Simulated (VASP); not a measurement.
Runs of VASP 6.6.1 on GaSb. The structure is that of space group F-43m (No. 216), or close to it. The cells are those of the table. 

```csv
task,level,potentials or basis,cell,cutoff (eV),gap on the mesh (eV),pressure (GPa),relaxed volume (Å³/atom)
relaxation of cell and atoms,r2SCAN+D4,"VASP PAW PBE potentials, release 64 (Ga_d, Sb)","relaxed from a = 4.326 Å, angles 60.0°, 2 atoms",550,0.48,0.0,(c)
single point,revPBE+D3(BJ),"VASP PAW PBE potentials, release 64 (Ga_d, Sb)","a = 4.314 Å, angles 60.0°, 2 atoms",500,0.16,0.1,-
relaxation of cell and atoms,LDA,"VASP PAW LDA potentials, release 64 (Ga_d, Sb)","relaxed from a = 4.326 Å, angles 60.0°, 2 atoms",500,0.09,0.0,(a)
single point,r2SCAN+rVV10,"VASP PAW PBE potentials, release 64 (Ga_d, Sb)","a = 4.317 Å, angles 60.0°, 2 atoms",550,(b),0.2,-
```

Alike in all rows: no spin polarisation; k mesh 5 × 5 × 5; smearing gaussian 0.01 eV.

Task: Fill in the values left out.

Result: (a) 27.76; (b) 0.49; (c) 28.49.

Caveats: semilocal functionals underestimate gaps, and a narrow one can read as zero; spin-orbit coupling is left out, which moves the levels of the heavy elements; an odd mesh through Γ misses points on the zone boundary, where band edges can lie; the PAW data sets were made with another functional, which shifts forces and pressure a little (at least some runs).

A k mesh can miss the band edges, and the runs leave out spin-orbit coupling on Ga, Sb.

Cost: 4 timed runs behind this (inputs of 2 atoms) needed 8.5 s to 3.4 min of wall time each, on one MPI rank of Intel Xeon 8481C. Among them: LDA cell relaxation, 8.5 s; revPBE+D3(BJ) single point, 13 s; r2SCAN+D4 cell relaxation, 3.4 min. Launch command: `mpirun -np 1 vasp_std > vasp.out`. This isn't a like-for-like benchmark. The hosts were shared with other jobs.
